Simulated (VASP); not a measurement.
**EuMn: single point with PBEsol**

EuMn:

```
CELL_PARAMETERS angstrom
3.47109 0.00000 0.00000
0.00000 3.47109 0.00000
0.00000 0.00000 3.47109
ATOMIC_POSITIONS crystal
Eu 0.00000 0.00000 0.00000
Mn 0.50000 0.50000 0.50000
```

This cell differs from its parent crystal: volume scaled by 0.960.

```json
{"Program": "VASP 6.6.1", "Task": "single point", "Functional": "PBEsol", "Potentials or basis": "VASP PAW PBE potentials, release 64 (Eu, Mn_pv)", "Cutoff": "520 eV", "k mesh": "8 × 8 × 8", "Occupations": "gaussian, width 0.05 eV", "Spin": "collinear spin, ferrimagnetic start", "Starting moments": "[7.38, -3.85] μB", "Dipole correction": "no", "Further INCAR settings": "ALGO = Normal; EDIFF = 1e-07; NBANDS = 26"}
```

```yaml
Pressure: 1.9 GPa
Net_moment: 3.58 μB per cell
Site_moments: Eu +6.57; Mn -3.40 μB
Valence_electrons_inside_the_program's_atomic_spheres: Eu 14.82; Mn 11.56
```

Levels at points of the mesh, in eV from the Fermi level:
Spin up:
```
           k point  band 14  band 15  band 16  band 17  band 18  band 19  band 20  band 21
(0.00, 0.00, 0.00)    -0.56    -0.56    -0.56    -0.50     0.92     0.92     0.92     2.85
(0.50, 0.00, 0.00)    -0.67    -0.42    -0.42     0.49     0.50     1.17     1.17     1.51
(0.50, 0.50, 0.00)    -0.56    -0.41    -0.41    -0.15    -0.15     1.65     1.74     2.11
(0.50, 0.50, 0.50)    -0.59    -0.44    -0.44    -0.44     0.48     0.48     0.48     1.68
```
Spin down:
| k point | band 11 | band 12 | band 13 | band 14 | band 15 | band 16 |
| --- | --- | --- | --- | --- | --- | --- |
| (0.00, 0.00, 0.00) | -2.03 | -2.03 | -2.03 | 2.30 | 2.30 | 3.87 |
| (0.50, 0.00, 0.00) | -2.09 | -2.05 | -1.95 | -0.45 | 1.73 | 3.10 |
| (0.50, 0.50, 0.00) | -2.51 | -1.47 | -0.72 | 1.95 | 1.95 | 2.86 |
| (0.50, 0.50, 0.50) | -1.45 | -1.45 | -0.98 | -0.98 | -0.98 | 2.09 |

It took 2.1 min on 1 thread of Intel(R) Xeon(R) Platinum 8259CL CPU @ 2.50GHz (Skylake/Cascade Lake) (shared host), peak memory 0.22 GiB.

Caveat: the PAW data sets were made with another functional, which shifts forces and pressure a little; spin-orbit coupling is left out, which moves the levels of the heavy elements; without U or exact exchange the f levels are misplaced, which can close gaps and shift moments and volumes. The state reached can hang on the start; a lower one may exist.
